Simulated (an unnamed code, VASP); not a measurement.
One calculation of CsSe, two programs

```
CELL_PARAMETERS angstrom
0.00000 3.67394 3.67394
3.67394 0.00000 3.67394
3.67394 3.67394 0.00000
ATOMIC_POSITIONS crystal
Cs 0.00000 0.00000 0.00000
Se 0.50000 0.50000 0.50000
```

Alike in both runs: functional PBE; k mesh 14 × 14 × 14; occupations gaussian, width 0.1 eV; no spin polarisation.

The unnamed code relaxed the structure, and its values are those at the end. VASP's run is a single point on that final structure, the one shown.

|  | VASP | unnamed code |
| --- | --- | --- |
| version | VASP 6.6.1 | unnamed code |
| potentials or method | VASP PAW PBE potentials, release 64 (Cs_sv, Se) | scalar-relativistic, plane waves, PAW |
| plane-wave cutoff (eV) | 520 | 420 |
| valence electrons in the cell | 15 | 25 |

```tsv
	VASP	unnamed code	unnamed code less VASP
gap on the k mesh at the Fermi level (eV)	none	none	-
pressure (GPa)	0.0	0.0	-0.02
```

A gap of «none» marks a metal or a gap that the smearing closes. VASP's potentials hold 15 valence electrons a cell and the unnamed code's 25, so a difference there can come from the potentials and not from the codes.

Neither program's run includes spin-orbit coupling.

Time and hardware:

- unnamed code: 50 s of wall time on 1 thread of an Arm Neoverse V1, started by `dft run input.yaml --threads 1 --pin off --max-ram 2560MiB --backend cpu --events-out ev --progress --plain --runs-dir out`.

Each time is that of a single run on a host shared with other jobs, which can slow it. The unnamed code's time covers its whole relaxation, of 4 steps. The unnamed code was a development build. These times show the scale of the cost.
